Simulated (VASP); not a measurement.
Input of a VASP 6.6.1 run:

The input INCAR:

```
SYSTEM = CmN2
  PREC = Accurate
  ENCUT = 520
  EDIFF = 1E-6
  ISMEAR = 0
  SIGMA = 0.05
  LREAL = .False.
  LASPH = .True.
  NELM = 150
  ALGO = Normal
  ISIF = 2
  LWAVE = .False.
  LCHARG = .False.
  ISPIN = 2
  MAGMOM = 5.03 0 0
  LORBIT = 11
  LMAXMIX = 6
  GGA = PS
  NBANDS = 25
```

KPOINTS

```
regular mesh
0
Gamma
  10 10 4
  0 0 0
```

Contents of POSCAR:

```
CmN2
1.0
    3.4408608885      0.0000000000      0.0000000000
   -1.7204304443      2.9798729403      0.0000000000
    0.0000000000      0.0000000000      7.5258159939
Cm N
1 2
Direct
    0.0000000000      0.0000000000      0.0000000000
    0.3333333333      0.6666666667      0.1126985535
    0.6666666667      0.3333333333      0.8873014465
```

Potentials or basis: VASP PAW PBE potentials, release 64 (Cm, N).

Launch:

```sh
$ cat potpaw_PBE.64/Cm/POTCAR potpaw_PBE.64/N/POTCAR > POTCAR
$ mpirun -np 1 vasp_std > vasp.out
```

Predict the site moments.

Cm +4.95; N -0.42 μB.

What does it give for the largest force?

0.021 eV/Å.

Estimate the pressure.

-0.2 GPa.

Predict the net moment.

4.00 μB per cell.

Forces in eV/Å, atoms in the order of the input:
```
Cm   0.000  0.000  0.000
N    0.000  0.000  0.021
N    0.000  0.000 -0.021
```

Caveat: the magnetic or orbital state may not be the lowest; the PAW data sets were made with another functional, which shifts forces and pressure a little.

The PBEsol single point behind this (3 atoms in its input) needed 3.5 min on one MPI rank of Intel Xeon Platinum 8488C (Sapphire Rapids). The host was shared with other jobs.
